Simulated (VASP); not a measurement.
Set up this calculation in VASP 6.6.1, as the native input.

| Property | Result |
| --- | --- |
| Task | single point |
| Functional | PBEsol-based screened hybrid with 25 % exact exchange |
| Potentials or basis | VASP PAW PBE potentials, release 64 (Sb) |
| Cutoff | 520 eV |
| k mesh | 5 × 5 × 5 |
| Occupations | fermi-dirac, width 0.05 eV |
| Spin | no spin polarisation |
| Dipole correction | no |
| Grid for exact exchange (PRECFOCK) | Normal |
| Share of exact exchange | 0.25 |
| Further INCAR settings | ALGO = Normal; EDIFF = 1e-06; NBANDS = 8 |
| Screening parameter | 0.207 1/Å |

The system is Sb.

```
CELL_PARAMETERS angstrom
0.17336 2.38853 2.49587
2.41731 0.06469 2.60454
2.32045 2.40035 0.16154
ATOMIC_POSITIONS crystal
Sb 0.00000 0.00000 0.00000
```

These files were run (other wordings do the same):

POSCAR

```
Sb
1.0
    0.1733647600      2.3885337500      2.4958692300
    2.4173055400      0.0646925500      2.6045414300
    2.3204533900      2.4003538000      0.1615447000
Sb
1
Direct
    0.0000000000      0.0000000000      0.0000000000
```

INCAR.step1

```
PREC     = Accurate       # precision mode
ENCUT    = 520            # plane-wave cutoff, eV
EDIFF    = 1E-5           # SCF threshold, eV
ISMEAR   = -1             # smearing method
SIGMA    = 0.05           # smearing width, eV
LREAL    = False          # projectors in reciprocal space
LASPH    = True           # aspherical terms in the spheres
NELM     = 100            # most SCF steps
ALGO     = Normal         # electronic algorithm
ISIF     = 2              # what is computed and relaxed
LWAVE    = True           # write WAVECAR
NBANDS   = 8              # bands
GGA      = PE             # functional
```

INCAR.step2

```
PREC     = Accurate       # precision mode
ENCUT    = 520            # plane-wave cutoff, eV
EDIFF    = 1E-6           # SCF threshold, eV
ISMEAR   = -1             # smearing method
SIGMA    = 0.05           # smearing width, eV
LREAL    = False          # projectors in reciprocal space
LASPH    = True           # aspherical terms in the spheres
NELM     = 100            # most SCF steps
ALGO     = Normal         # electronic algorithm
ISIF     = 2              # what is computed and relaxed
LWAVE    = False          # write WAVECAR
LCHARG   = True           # write CHGCAR
GGA      = PS             # functional
LHFCALC  = True           # exact exchange
AEXX     = 0.25           # exact-exchange fraction
HFSCREEN = 0.207          # screening, 1/A
PRECFOCK = Normal       
LELF     = True           # ELF
LVHAR    = True         
NBANDS   = 8              # bands
ISTART   = 1
```

KPOINTS

```
Automatic mesh
0
Gamma
  5 5 5
```

Potentials or basis: VASP PAW PBE potentials, release 64 (Sb).

The run is started by

```console
$ cat potpaw_PBE.64/Sb/POTCAR > POTCAR
$ cp INCAR.step1 INCAR
$ mpirun -np 1 vasp_std > vasp.out
$ cp INCAR.step2 INCAR
$ mpirun -np 1 vasp_std > vasp.out
```

It gave:

The pressure is -2.6 GPa and the band gap on the k mesh is zero (an odd number of electrons rules out a gap without spin polarisation).

Caveat: the k points lie up to 0.48 Å⁻¹ apart, too coarse for converged energies and pressures of a metal; the PAW data sets were made with another functional, which shifts forces and pressure a little; spin-orbit coupling is left out, which moves the levels of the heavy elements; an odd number of electrons without spin polarisation forces a metal; a magnetic or distorted state may lie lower.

It took 13 min on 1 thread of Intel(R) Xeon(R) Platinum 8259CL CPU @ 2.50GHz (Skylake/Cascade Lake), on a shared host, peak memory 0.27 GiB.
